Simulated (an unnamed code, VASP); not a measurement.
# GaAs in VASP and in the unnamed code

File POSCAR:

```
GaAs
1.0
    0.0000000000      2.6958900000      2.6958900000
    2.6958900000      0.0000000000      2.6958900000
    2.6958900000      2.6958900000      0.0000000000
Ga As
1 1
Direct
    0.0000000000      0.0000000000      0.0000000000
    0.5000000000      0.5000000000      0.5000000000
```

File INCAR.step1:

```
ALGO = Normal ; EDIFF = 1E-5
ENCUT = 600 ; GGA = PE
ISMEAR = -1 ; LASPH = T
LCHARG = F ; LREAL = F
LWAVE = T ; NBANDS = 16
NELM = 60 ; PREC = Accurate
SIGMA = 0.05
```

The input INCAR.step2:

```
AEXX = 0.2 ; AGGAC = 0.81
AGGAX = 0.72 ; ALDAC = 0.19
ALGO = Normal ; EDIFF = 1E-6
EDIFFG = -0.01 ; ENCUT = 600
GGA = B3 ; IBRION = 2
ISIF = 3 ; ISMEAR = -1
ISTART = 1 ; LASPH = T
LCHARG = F ; LHFCALC = T
LREAL = F ; LWAVE = F
NELM = 60 ; NSW = 60
PREC = Accurate ; PRECFOCK = Normal
SIGMA = 0.05
```

Contents of KPOINTS:

```
k-points
0
Gamma
  5 5 5
```

Contents of input:

```
crystal:
  lattice:
    - [0.0, 2.69589, 2.69589]
    - [2.69589, 0.0, 2.69589]
    - [2.69589, 2.69589, 0.0]
  atoms:
    - { symbol: Ga, position: [0.0, 0.0, 0.0] }
    - { symbol: As, position: [0.5, 0.5, 0.5] }
hamiltonian:
  xc: b3lyp
  pseudopotentials: { kind: paw }
kpoints:
  mp_grid: { grid: [5, 5, 5] }
scf:
  occupations: { method: fermi_dirac, width: 0.05 }
output:
  forces: true
  stress: true
  eigenvalues: true
  write_density: true
  write_potential: true
  elf: true
  volumetric_format: npy
relax:
  f_tol: 0.01
  max_steps: 40
  cell: { stress_tol: 0.05 }
```

Alike in both runs: task relaxation of cell and atoms; functional B3LYP; k mesh 5 × 5 × 5; occupations fermi-dirac, width 0.05 eV; no spin polarisation.

|  | VASP | unnamed code |
| --- | --- | --- |
| version | VASP 6.6.1 | unnamed code |
| potentials or method | VASP PAW PBE potentials, release 64 (Ga_d, As) | unnamed-code PAW |
| plane-wave cutoff (eV) | 600 | 420 |
| valence electrons in the cell | 18 | 28 |

The unnamed code gave:

```
gap on the k mesh at the Fermi level, each at its own relaxed structure (eV)  : none
relaxed volume (Å³/atom)                                                      : 20.31
relaxed length of the cell vector where the two differ most in proportion (Å) : 3.859
```

Problem. Which values does VASP return?

Solution. gap on the k mesh at the Fermi level, each at its own relaxed structure (eV): none; relaxed volume (Å³/atom): 20.28; relaxed length of the cell vector where the two differ most in proportion (Å): 3.857.

VASP's potentials were made for PBE, not for B3LYP. A gap of «none» marks a metal or a gap that the smearing closes. VASP's potentials hold 18 valence electrons a cell and the unnamed code's 28, so a difference there can come from the potentials and not from the codes.

The k mesh is coarse, so the values compare programs but aren't converged. Noted on the unnamed code's run: the plane-wave basis is chosen anew once the cell has moved, so the energies of steps on either side of that aren't comparable.

How long it took:

|  | VASP | unnamed code |
| --- | --- | --- |
| wall time | not given | 41 s |
| run on | 1 core | 2 threads |
| processor | Intel Xeon Platinum 8488C (Sapphire Rapids) | AMD EPYC 7R13 (Zen 3) |
| GPUs | none | 1 NVIDIA H100 GPU |
| launch command | `mpirun -np 1 vasp_std > vasp.out` | not recorded |

Each run was timed once on a shared host, so it is rough. The unnamed code's time covers its whole relaxation, of 4 steps. The unnamed code was a development build.
